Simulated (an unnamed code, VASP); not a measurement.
## Al3BP4: VASP beside the unnamed code

```
Al B P
1.0
     7.43486    0.00000    0.00000
     0.00000    6.42717    0.00000
     0.00000    0.00000    6.11838
Al B P
6 2 8
Direct
  0.50000 0.84658 0.99772
  0.74765 0.67302 0.49900
  0.25235 0.67302 0.49900
  0.00000 0.15342 0.49772
  0.24765 0.32698 0.99900
  0.75235 0.32698 0.99900
  0.00000 0.82888 0.99830
  0.50000 0.17112 0.49830
  0.00000 0.82132 0.32766
  0.22099 0.68091 0.88781
  0.77901 0.68091 0.88781
  0.50000 0.87846 0.38770
  0.50000 0.17868 0.82766
  0.72099 0.31909 0.38781
  0.27901 0.31909 0.38781
  0.00000 0.12154 0.88770
```

Alike in both runs: task relaxation of cell and atoms; functional PBE; k mesh 4 × 4 × 6; occupations gaussian, width 0.02 eV; no spin polarisation.

```csv
,VASP,unnamed code
version,VASP 6.6.1,unnamed code
potentials or method,"VASP PAW PBE potentials, release 64 (Al, B, P)","scalar-relativistic, plane waves, PAW"
plane-wave cutoff (eV),600,420
valence electrons in the cell,64,64
```

```tsv
	VASP	unnamed code	unnamed code less VASP
gap on the k mesh at the Fermi level, each at its own relaxed structure (eV)	1.30	1.30	-0.005
relaxed volume (Å³/atom)	18.27	18.28	+0.017
relaxed length of the cell vector where the two differ most in proportion (Å)	6.428	6.433	+0.0049
```

Cost of the runs:

- unnamed code: 83 s of wall time on 1 thread of an Intel Xeon 6975P-C (Granite Rapids), started by `dft run input.yaml --threads 1 --pin off --max-ram 2560MiB --backend cpu --events-out ev --progress --plain --runs-dir out`.

Each run was timed once on a host shared with other jobs, which can slow it. The unnamed code's time covers its whole relaxation, of 3 steps. The unnamed code was a development build.
